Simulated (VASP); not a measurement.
Wanted: the native input for a VASP 6.6.1 run.

| Quantity | Value |
| --- | --- |
| Task | single point |
| Functional | PBEsol |
| Potentials or basis | VASP PAW PBE potentials, release 64 (Si, Se, Mg) |
| Cutoff | 600 eV |
| k mesh | 4 × 4 × 4 |
| Occupations | gaussian, width 0.05 eV |
| Spin | no spin polarisation |
| Dipole correction | no |
| Further INCAR settings | ALGO = Normal; EDIFF = 1e-06; NBANDS = 16 |

The structure of Mg3SiSe lies in POSCAR:

```
Mg3SiSe
1.0
    5.4000000000      0.0000000000      0.0000000000
    0.0000000000      5.4000000000      0.0000000000
    0.0000000000      0.0000000000      5.4000000000
Si Se Mg
1 1 3
Direct
    0.0000000000      0.0000000000      0.0000000000
    0.5000000000      0.5000000000      0.5000000000
    0.5000000000      0.5000000000      0.0000000000
    0.5000000000      0.0000000000      0.5000000000
    0.0000000000      0.5000000000      0.5000000000
```

The input as run:

INCAR

```
ALGO     = Normal         # electronic algorithm
EDIFF    = 1E-6           # SCF threshold, eV
ENCUT    = 600            # plane-wave cutoff, eV
GGA      = PS             # functional
GGA_COMPAT= False        
ISIF     = 2              # what is computed and relaxed
ISMEAR   = 0              # smearing method
LASPH    = True           # aspherical terms in the spheres
LCHARG   = False          # write CHGCAR
LREAL    = False          # projectors in reciprocal space
LWAVE    = False          # write WAVECAR
NBANDS   = 16             # bands
NELM     = 120            # most SCF steps
PREC     = Accurate       # precision mode
SIGMA    = 0.05           # smearing width, eV
```

KPOINTS

```
k-points
0
Gamma
  4 4 4
```

Potentials or basis: VASP PAW PBE potentials, release 64 (Si, Se, Mg).

Run with:

```sh
$ cat potpaw_PBE.64/Si/POTCAR potpaw_PBE.64/Se/POTCAR potpaw_PBE.64/Mg/POTCAR > POTCAR
$ mpirun -np 1 vasp_std > vasp.out
```

Results of the run:

```json
{
 "Pressure": "-6.9 GPa",
 "Band gap on the k mesh": "zero (bands 8 and 9 overlap by 0.06 eV)"
}
```

Caveat: the cell stands under tension; semilocal functionals underestimate gaps, and a narrow one can read as zero; the PAW data sets were made with another functional, which shifts forces and pressure a little.

Wall time 32 s on 1 thread of Intel Xeon 8481C, with other jobs on the host, peak memory 0.33 GiB.
